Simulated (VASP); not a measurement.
Runs of VASP 6.6.1 on NaH. Symmetry: P6_3/mmc, No. 194, hexagonal system. Conventional cell: a = 3.953 Å, b = 3.953 Å, c = 4.828 Å, α = 90.00°, β = 90.00°, γ = 120.00°. Within 3.0 Å of Na (site symmetry -6m2) lie 5 H at 2.28 to 2.41 Å. Within 3.0 Å of H (site symmetry -6m2) lie 5 Na at 2.28 to 2.41 Å. 

| level | potentials or basis | k mesh | cutoff (eV) | gap on the mesh (eV) | pressure (GPa) |
| --- | --- | --- | --- | --- | --- |
| r2SCAN | VASP PAW PBE potentials, release 64 (Na_pv, H) | 6 × 6 × 4 | 550 | (a) | -0.1 |
| PBEsol | VASP PAW PBE potentials, release 64 (Na_pv, H) | 6 × 6 × 4 | 500 | 3.07 | -0.1 |
| LDA | VASP PAW LDA potentials, release 64 (Na_pv, H) | 6 × 6 × 2 | 500 | (b) | -1.4 |
| PBEsol | VASP PAW PBE potentials, release 64 (Na_pv, H) | 3 × 3 × 2 | 500 | 3.09 | -0.1 |

Alike in all rows: task single point; no spin polarisation; cell as given; smearing gaussian 0.01 eV.

Question: Fill in the values left out.

Answer: (a) 3.68; (b) 2.98.

Caveats: some runs use coarse meshes; the PAW data sets were made with another functional, which shifts forces and pressure a little (some runs).

A k mesh can miss the band edges.

Wall-clock times with 4 atoms in the input: PBEsol single point (2 runs), 7.1 to 16 s each; LDA single point, 12 s; r2SCAN single point, 76 s. They ran on one MPI rank of Intel Xeon Platinum 8488C (Sapphire Rapids). Launch command: `mpirun -np 1 vasp_std > vasp.out`. Each time covers all that its run computed. The hosts were shared, so the times are rough.
